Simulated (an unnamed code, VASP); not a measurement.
Pb in VASP and in the unnamed code

The input INCAR:

```
SYSTEM = Pb
ALGO = Fast
EDIFF = 1E-7
ENCUT = 520
ISIF = 2
ISMEAR = -1
LASPH = .TRUE.
LCHARG = .FALSE.
LREAL = .FALSE.
LWAVE = .FALSE.
NBANDS = 21
NELM = 80
PREC = Accurate
SIGMA = 0.05
```

The input KPOINTS:

```
k-points
0
G
  9 9 5
  0 0 0
```

POSCAR

```
Pb
1.0
    3.0182128647     -1.7385724922      0.0000000000
    3.0182128647      1.7385724922      0.0000000000
   -2.1012644739      0.0000000000      6.0543160853
Pb
2
Direct
    0.9085084100      0.9085084100      0.7262922000
    0.0914915900      0.0914915900      0.2737078000
```

Contents of input.yaml:

```yaml
crystal:
  lattice:
    - [3.0182128647, -1.7385724922, 0.0]
    - [3.0182128647, 1.7385724922, 0.0]
    - [-2.1012644739, 0.0, 6.0543160853]
  atoms:
    - { symbol: Pb, position: [0.90850841, 0.90850841, 0.7262922] }
    - { symbol: Pb, position: [0.09149159, 0.09149159, 0.2737078] }
kpoints:
  mp_grid: { grid: [9, 9, 5] }
scf:
  occupations: { method: fermi_dirac, width: 0.05 }
hamiltonian:
  xc: lda
  pseudopotentials: { kind: all_electron, lapw: { basis_error: 0.001 } }
output:
  forces: true
  stress: true
  eigenvalues: true
```

Change from the starting cell: volume scaled by 0.98.

Alike in both runs: task single point; functional LDA; k mesh 9 × 9 × 5; occupations fermi-dirac, width 0.05 eV; no spin polarisation.

|  | VASP | unnamed code |
| --- | --- | --- |
| version | VASP 6.6.1 | unnamed code |
| potentials or method | VASP PAW LDA potentials, release 64 (Pb_d), cutoff 520 eV | all-electron LAPW, scalar-relativistic |

|  | VASP | unnamed code | unnamed code less VASP |
| --- | --- | --- | --- |
| gap on the k mesh at the Fermi level (eV) | none | none | - |
| pressure (GPa) | -2.4 | -2.4 | -0.03 |
| traceless stress, the component that is largest in VASP (GPa) | -0.08 | -0.08 | -0.002 |
| rms of the force components (eV/Å) | 0.079 | 0.083 | +0.0035 |

LDA's correlation is that of Perdew and Zunger in VASP and of Perdew and Wang (1992) in the unnamed code. Atom by atom the forces differ by 0.004 eV/Å (rms over components). A gap of «none» marks a metal or a gap that the smearing closes. The unnamed code ran all-electron here, and VASP with PAW potentials.

Spin-orbit coupling is off throughout.

How long it took:

- unnamed code: 35 s of wall time on 1 thread of an Arm Neoverse V2, started by `dft run input.yaml --threads 1 --pin off --max-ram 3072MiB --backend cpu --events-out ev --progress --plain --runs-dir out`.

Each time is that of a single run on a shared host, so it is rough. A run may also have computed things that aren't shown. The unnamed code was a development build.
